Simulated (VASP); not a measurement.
# Fe (P6_3/mmc) in VASP: a series of runs, part 2 of 2

VASP 6.6.1. The steps go on from the part before.

### Step 3. Single point, r2SCAN, collinear spin, ferromagnetic start

This run uses another cell than the first one, of 12.18 Å³/atom.

Input file POSCAR:

```
Fe
1.0
    2.5318781438      0.0000000000      0.0000000000
   -1.2659390719      2.1926707918      0.0000000000
    0.0000000000      0.0000000000      4.3879009864
Fe
2
Direct
    0.3333333333      0.6666666667      0.2500000000
    0.6666666667      0.3333333333      0.7500000000
```

Input file INCAR.step1:

```
PREC = Accurate ; ENCUT = 520
ISMEAR = 0 ; SIGMA = 0.1
LREAL = F ; LASPH = T
NELM = 150 ; ISPIN = 2
MAGMOM = 3.57 3.57 ; LMAXMIX = 4
NBANDS = 19 ; GGA = PE
ALGO = Normal ; EDIFF = 1E-4
LWAVE = T ; LCHARG = F
```

Input file INCAR.step2:

```
PREC = Accurate ; ENCUT = 520
EDIFF = 1E-6 ; ISMEAR = 0
SIGMA = 0.1 ; LREAL = F
LASPH = T ; NELM = 150
ALGO = Normal ; ISIF = 2
LWAVE = F ; LCHARG = F
ISPIN = 2 ; MAGMOM = 3.57 3.57
LORBIT = 11 ; LMAXMIX = 4
METAGGA = R2SCAN ; LMIXTAU = T
NBANDS = 19 ; ISTART = 1
```

Input file KPOINTS:

```
regular mesh
0
Gamma
  12 12 4
```

Potentials or basis: VASP PAW PBE potentials, release 64 (Fe).

Command:

```
cat potpaw_PBE.64/Fe/POTCAR > POTCAR
cp INCAR.step1 INCAR
mpirun -np 1 vasp_std > vasp.out
cp INCAR.step2 INCAR
mpirun -np 1 vasp_std > vasp.out
```

OUTCAR:

```text
PREC = Accurate
   ENCUT = 520
   EDIFF = 1E-6
   ISMEAR = 0
   LREAL = F
   LASPH = T
   NELM = 150
   ISIF = 2
   ISPIN = 2
   LORBIT = 11
   METAGGA = R2SCAN
   ISTART = 1

 ion  position               nearest neighbor table
   1  0.333  0.667  0.250-   2 2.64   2 2.64   2 2.64   2 2.64   2 2.64   2 2.64
   2  0.667  0.333  0.750-   1 2.64   1 2.64   1 2.64   1 2.64   1 2.64   1 2.64

  LATTYP: Found a hexagonal cell.
 ALAT       =     2.5318781438
 C/A-ratio  =     1.7330616788

  Lattice vectors:

 A1 = (   2.5318781438,   0.0000000000,   0.0000000000)
 A2 = (  -1.2659390719,   2.1926707918,   0.0000000000)
 A3 = (   0.0000000000,   0.0000000000,   4.3879009864)

Analysis of symmetry for initial positions (statically):
=====================================================================
 Subroutine PRICEL returns:
 Original cell was already a primitive cell.

 Routine SETGRP: Setting up the symmetry group for a
 hexagonal supercell.

 Subroutine GETGRP returns: Found 24 space group operations
 (whereof 12 operations were pure point group operations)
 out of a pool of 24 trial point group operations.

The static configuration has the point symmetry D_3d.
 The point group associated with its full space group is D_6h.

Analysis of symmetry for dynamics (positions and initial velocities):
=====================================================================
 Subroutine PRICEL returns:
 Original cell was already a primitive cell.

 Routine SETGRP: Setting up the symmetry group for a
 hexagonal supercell.

 Subroutine GETGRP returns: Found 24 space group operations
 (whereof 12 operations were pure point group operations)
 out of a pool of 24 trial point group operations.

The dynamic configuration has the point symmetry D_3d.
 The point group associated with its full space group is D_6h.

Analysis of structural, dynamic, and magnetic symmetry:
=====================================================================
[... 146 lines left out ...]
 maximum number of plane-waves:       681
 NGX is ok and might be reduce to    20
   NGX =  9   NGY =  9   NGZ = 17

 number of electron      15.9999997 magnetization       5.5176629

 Free energy of the ion-electron system (eV)
  ---------------------------------------------------
  ext. energy  EPLUGINS =         0.00000000
  ---------------------------------------------------
  free energy    TOTEN  =       -28.40603610 eV

  energy without entropy =      -28.39629674  energy(sigma->0) =      -28.40116642

 E-fermi :   5.6212     XC(G=0): -13.7830

 val. band max:        5.5989544921   @ k =   0.3333   0.3333   0.0000
 cond. band min:       5.6235375930   @ k =   0.0833   0.0000   0.0000
 fundamental gap:      0.0245831009
 Fermi energy:         5.6211932819

 spin component 1

 k-point     1 :       0.0000    0.0000    0.0000
  band No.  band energies     occupation
      1      -3.2463      1.00000
      2       0.0808      1.00000
      3       2.1961      1.00000
      4       2.3088      1.00000
      5       2.3088      1.00000
      6       2.5338      1.00000
[... 517 lines left out ...]
     18      26.7155      0.00000
     19      27.9249      0.00000

 [... further k-points ...]

 spin component 2

 k-point     1 :       0.0000    0.0000    0.0000
  band No.  band energies     occupation
      1      -3.6486      1.00000
      2       1.4261      1.00000
      3       4.1982      1.00000
      4       4.9993      1.00000
      5       5.9241      0.00001
      6       5.9241      0.00001
[... 517 lines left out ...]
     18      27.4134      0.00000
     19      28.9281      0.00000

 [... further k-points ...]
[... 5 lines left out ...]
  --------------------------------------------------------------------------------------
  -------------------------------------------------------------------------------------
  Total       -0.1164963     -0.1164963     -0.0776211      0.0000000      0.0000000      0.0000000
  in kB       -7.6621304     -7.6621304     -5.1052529      0.0000000      0.0000000      0.0000000
  external PRESSURE =      -6.8098379 kB  Pullay stress =       0.0000000 kB

 VOLUME and BASIS-vectors are now :
 -----------------------------------------------------------------------------
  energy-cutoff  :      520.00
  volume of cell :       24.36
      direct lattice vectors                 reciprocal lattice vectors
     2.531878144  0.000000000  0.000000000     0.394963716  0.228032408  0.000000000
    -1.265939072  2.192670792  0.000000000     0.000000000  0.456064815  0.000000000
     0.000000000  0.000000000  4.387900986     0.000000000  0.000000000  0.227899400

 POSITION                                       TOTAL-FORCE (eV/Angst)
 -----------------------------------------------------------------------------------
     -0.00000      1.46178      1.09698         0.000000      0.000000      0.000000
      1.26594      0.73089      3.29093         0.000000     -0.000000      0.000000
 -----------------------------------------------------------------------------------
    total drift:                               -0.000000      0.000000     -0.000000

  FREE ENERGIE OF THE ION-ELECTRON SYSTEM (eV)
  ---------------------------------------------------
  free  energy   TOTEN  =       -28.4060361040 eV

  energy  without entropy=      -28.3962967418  energy(sigma->0) =      -28.40116642

 total charge

# of ion       s       p       d       tot
------------------------------------------
    1        0.478   0.516   6.155   7.149
    2        0.478   0.516   6.155   7.149
--------------------------------------------------
tot          0.956   1.032  12.309  14.298

 magnetization (x)

# of ion       s       p       d       tot
------------------------------------------
    1       -0.011  -0.078   2.893   2.804
    2       -0.011  -0.078   2.893   2.804
--------------------------------------------------
tot         -0.022  -0.156   5.786   5.608
```

OSZICAR.step1:

```text
N       E                     dE             d eps       ncg     rms          rms(c)
DAV:   1     0.789957128593E+02    0.78996E+02   -0.71730E+03  4476   0.106E+03
DAV:   2    -0.140400476494E+02   -0.93036E+02   -0.83151E+02  4371   0.201E+02
DAV:   3    -0.174631417010E+02   -0.34231E+01   -0.32886E+01  4863   0.499E+01
DAV:   4    -0.174907798684E+02   -0.27638E-01   -0.27623E-01  4903   0.416E+00
DAV:   5    -0.174910779511E+02   -0.29808E-03   -0.29808E-03  4881   0.402E-01    0.153E+01
DAV:   6    -0.162561444449E+02    0.12349E+01   -0.70690E+00  4743   0.521E+01    0.882E+00
DAV:   7    -0.161150391696E+02    0.14111E+00   -0.72751E-01  5090   0.149E+01    0.497E+00
DAV:   8    -0.161098389620E+02    0.52002E-02   -0.24695E-02  5592   0.112E+00    0.223E+00
DAV:   9    -0.160941229347E+02    0.15716E-01   -0.56884E-03  5664   0.904E-01    0.510E-01
DAV:  10    -0.160956340641E+02   -0.15111E-02   -0.28704E-03  6265   0.612E-01    0.119E-01
DAV:  11    -0.160957063196E+02   -0.72255E-04   -0.12504E-04  3948   0.138E-01
   1 F= -.16095706E+02 E0= -.16088891E+02  d E =-.136300E-01  mag=     5.1083
```

It took 2.4 min on 1 thread of Intel Xeon Platinum 8488C (Sapphire Rapids), shared host; peak memory 0.18 GiB.

Results:

| Quantity | Value |
| --- | --- |
| Free energy | -28.4060 eV |
| Pressure | -0.7 GPa |
| Net moment | 5.52 μB per cell |
| Site moments | Fe +2.80 μB |
| Valence electrons inside the program's atomic spheres | Fe 7.15 |

Caveat: the PAW data sets were made with another functional, which shifts forces and pressure a little.
